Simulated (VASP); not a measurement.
Here is a VASP 6.6.1 calculation.

The input INCAR:

```
  ALGO = Normal
  EDIFF = 1E-7
  EDIFFG = -0.025
  ENCUT = 800
  GGA = PE
  GGA_COMPAT = F
  IBRION = 2
  ISIF = 3
  ISMEAR = 0
  KPAR = 8
  LASPH = T
  LCHARG = F
  LREAL = F
  LWAVE = F
  NELM = 120
  NELMIN = 4
  NSW = 80
  PREC = Accurate
  SIGMA = 0.2
```

The input KPOINTS:

```
k-points
0
Gamma
  6 4 4
```

The input POSCAR:

```
Al2O
1.0
    0.0015483999     -3.4302248658     -0.0174423244
   -6.8962539682      0.0030967998      0.1395234805
    0.1880874759     -0.0470269630     -9.2183583515
Al O
8 4
Direct
    1.0831694255      0.9817285968      0.7152170293
    0.9893194129      0.4967990523      0.7431767134
    0.0254131056      1.0301272580      0.2740575860
    0.9231027780      0.5150795409      0.2496879444
    0.5143142745      0.5053387675      0.4805106871
    0.4972376543     -0.0351978353      0.5015342940
    0.9484165377      0.7502319611     -0.0265212559
    1.0420016731      0.2507430883      0.0240599723
    0.4865598689      0.7317285575     -0.0078713193
    0.4781818509      0.2624395554      0.0019436108
    0.4981515572      0.7416942195      0.5086083277
    0.5141318614      0.2692872380      0.5355964102
```

Potentials or basis: VASP PAW PBE potentials, release 64 (Al, O).

Run with:

```console
$ cat potpaw_PBE.64/Al/POTCAR potpaw_PBE.64/O/POTCAR > POTCAR
$ mpirun -np 8 vasp_std > vasp.out
```

Predict the relaxed volume.

12.66 Å³/atom.

What does it give for the band gap on the k mesh?

Zero (bands 24 and 25 overlap by 2.06 eV).

Forces on the atoms (eV/Å):
```
Al  -0.010 -0.006 -0.011
Al   0.003 -0.002  0.003
Al  -0.002  0.005 -0.004
Al   0.004  0.016  0.001
Al   0.012 -0.007  0.003
Al   0.003 -0.006  0.005
Al  -0.017  0.000 -0.005
Al  -0.001 -0.002 -0.003
O   -0.005  0.000  0.003
O   -0.004 -0.009  0.003
O    0.006  0.004  0.003
O    0.010  0.006  0.003
```

Caveat: the volume moved by over 15 % at a fixed basis, so the end points are rough.

Timing: the PBE cell relaxation behind this (12 atoms in its input) took 92 min (wall time) on 8 MPI ranks of Intel Xeon Platinum 8488C (Sapphire Rapids). The host was shared with other jobs.
